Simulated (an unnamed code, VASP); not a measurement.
# One calculation of Sr5I2, two programs

```
Sr I
1.0
     5.46346    0.00000    0.00000
     0.00000    5.46346    0.00000
     0.00000    0.00000   15.39191
Sr I
5 2
Direct
  0.00000 0.50000 0.27844
  0.50000 0.00000 0.72156
  0.00000 0.50000 0.72156
  0.50000 0.00000 0.27844
  0.50000 0.50000 0.50000
  0.50000 0.50000 0.86266
  0.50000 0.50000 0.13734
```

Alike in both runs: functional PBE; k mesh 4 × 4 × 2; occupations gaussian, width 0.1 eV; no spin polarisation.

The unnamed code relaxed the structure, and its values are those at the end. VASP's run is a single point on that final structure, the one shown.

```csv
,VASP,unnamed code
version,VASP 6.6.1,unnamed code
potentials or method,"VASP PAW PBE potentials, release 64 (Sr_sv, I)","scalar-relativistic, plane waves, PAW"
plane-wave cutoff (eV),520,420
valence electrons in the cell,64,84
```

VASP gave:

| Property | Result |
| --- | --- |
| gap on the k mesh at the Fermi level (eV) | none |
| pressure (GPa) | 0.1 |
| rms of the force components (eV/Å) | 0.006 |

Estimate the unnamed code's values.

gap on the k mesh at the Fermi level (eV): none; pressure (GPa): 0.1; rms of the force components (eV/Å): 0.002.

A gap of «none» marks a metal or a gap that the smearing closes. VASP's potentials hold 64 valence electrons a cell and the unnamed code's 84, so a difference there can come from the potentials and not from the codes.

Spin-orbit coupling is off throughout.

Run times:

|  | unnamed code | VASP |
| --- | --- | --- |
| wall time | 6.7 min | not given |
| run on | 1 thread | 1 core |
| processor | AMD EPYC 7B13 (Zen 3) | virtual AMD Turin |
| launch command | `dft run input.yaml --threads 1 --pin off --max-ram 2560MiB --backend cpu --events-out ev --progress --plain --runs-dir out` | `mpirun -np 1 vasp_std > vasp.out` |

Each time is that of a single run on a host shared with other jobs, which can slow it. The unnamed code's time covers its whole relaxation, of 30 steps. The unnamed code was a development build. These times show the scale of the cost.
